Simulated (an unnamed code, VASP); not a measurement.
**One calculation of Co5H, two programs**

```xyz
6
Lattice="2.4564 0.0000 0.0000 -1.2282 2.1273 0.0000 0.0000 0.0000 26.9388" Properties=species:S:1:pos:R:3 pbc="T T T"
Co    1.2282    0.7091    8.5000
Co    0.0000    1.4182   10.4847
Co    1.2282    0.7091   12.4755
Co    0.0000    1.4182   14.4772
Co    1.2282    0.7091   16.4043
H     1.2282    2.1273   20.3206
```

Alike in both runs: task single point; functional PBEsol; k mesh 12 × 12 × 1; occupations gaussian, width 0.1 eV; collinear spin.

|  | VASP | unnamed code |
| --- | --- | --- |
| version | VASP 6.6.1 | unnamed code |
| potentials or method | VASP PAW PBE potentials, release 64 (Co, H) | scalar-relativistic, plane waves, PAW |
| plane-wave cutoff (eV) | 450 | 420 |
| valence electrons in the cell | 46 | 86 |

|  | VASP | unnamed code | unnamed code less VASP |
| --- | --- | --- | --- |
| gap on the k mesh at the Fermi level (eV) | none | none | - |
| rms of the force components (eV/Å) | 0.115 | 0.111 | -0.0041 |
| net moment per atom (μB) | 1.40 | 1.41 | +0.010 |
| size of the moment on the site where the two differ most (μB) | 1.63 | 1.69 | +0.068 |
| work function, face that differs most (eV) | 5.12 | 5.13 | +0.009 |

VASP's potentials were made for PBE, not for PBEsol. Site moments also hang on the region over which each program counts them. Atom by atom the forces differ by 0.012 eV/Å (rms over components). A gap of «none» marks a metal or a gap that the smearing closes. VASP's potentials hold 46 valence electrons a cell and the unnamed code's 86, so a difference there can come from the potentials and not from the codes. The unnamed code's warnings: xc potential rough in thin density.

Run times:

- unnamed code: 7.1 s of wall time on 4 threads of an AMD EPYC 9R45 (Zen 5), started by `dft run input.yaml --threads 4 --pin off --max-ram 10240MiB --backend cpu --events-out ev --progress --plain --runs-dir out`.

Each time is that of a single run on a host shared with other jobs, which can slow it. A run may also have computed things that aren't shown. The unnamed code was a development build. These times show the scale of the cost.
